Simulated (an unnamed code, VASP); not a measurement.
# Two plane-wave programs on Br

The input INCAR:

```
PREC     = Accurate       # precision mode
ENCUT    = 520            # plane-wave cutoff, eV
EDIFF    = 1E-6           # SCF threshold, eV
ISMEAR   = 0              # smearing method
SIGMA    = 0.15           # smearing width, eV
LREAL    = False          # projectors in reciprocal space
LASPH    = True           # aspherical terms in the spheres
NELM     = 100            # most SCF steps
ALGO     = Normal         # electronic algorithm
ISIF     = 2              # what is computed and relaxed
LWAVE    = False          # write WAVECAR
LCHARG   = True           # write CHGCAR
GGA      = PE             # functional
IVDW     = 12             # dispersion correction
LELF     = True           # ELF
LVHAR    = True         
NBANDS   = 10             # bands
```

The input KPOINTS:

```
regular mesh
0
Gamma
  22 22 22
```

File POSCAR:

```
Br
1.0
   -1.2841532206      1.3790240285      3.3755530901
    1.3790240285     -1.2841532206      3.3755530901
    1.3221112799      1.3221112799     -3.3375950308
Br
1
Direct
    0.0000000000      0.0000000000      0.0000000000
```

Input for the unnamed code:

```yaml
crystal:
  lattice:
    - [-1.2841532206, 1.3790240285, 3.3755530901]
    - [1.3790240285, -1.2841532206, 3.3755530901]
    - [1.3221112799, 1.3221112799, -3.3375950308]
  atoms:
    - { symbol: Br, position: [0.0, 0.0, 0.0] }
basis:
  ecutwfc: 420
kpoints:
  mp_grid: { grid: [22, 22, 22] }
hamiltonian:
  xc: pbe
  dispersion: d3bj
scf:
  occupations: { method: gaussian, width: 0.15 }
output:
  forces: true
  stress: true
  eigenvalues: true
  write_density: true
  write_potential: true
  elf: true
  volumetric_format: npy
```

Change from the starting cell: equal engineering shear yz, xz and xy +0.0267, equal normal strain along x, y and z -0.0500.

Alike in both runs: task single point; functional PBE; dispersion D3(BJ); k mesh 22 × 22 × 22; occupations gaussian, width 0.15 eV; no spin polarisation.

|  | VASP | unnamed code |
| --- | --- | --- |
| version | VASP 6.6.1 | unnamed code |
| potentials or method | VASP PAW PBE potentials, release 64 (Br) | scalar-relativistic, plane waves, PAW |
| plane-wave cutoff (eV) | 520 | 420 |
| valence electrons in the cell | 7 | 7 |

```tsv
	VASP	unnamed code	unnamed code less VASP
gap on the k mesh at the Fermi level (eV)	none	none	-
pressure (GPa)	8.3	8.3	-0.01
traceless stress, the component that is largest in VASP (GPa)	-6.96	-6.93	+0.023
```

A gap of «none» marks a metal or a gap that the smearing closes.

Time and hardware:

- unnamed code: 26 s of wall time on 1 thread of an Intel Xeon 6975P-C (Granite Rapids), started by `dft run input.yaml --threads 1 --pin off --max-ram 2048MiB --backend cpu --events-out ev --progress --plain --runs-dir out`.

Each run was timed once on a host shared with other jobs, which can slow it. A time includes anything else that the run computed. The unnamed code was a development build. These times show the scale of the cost.
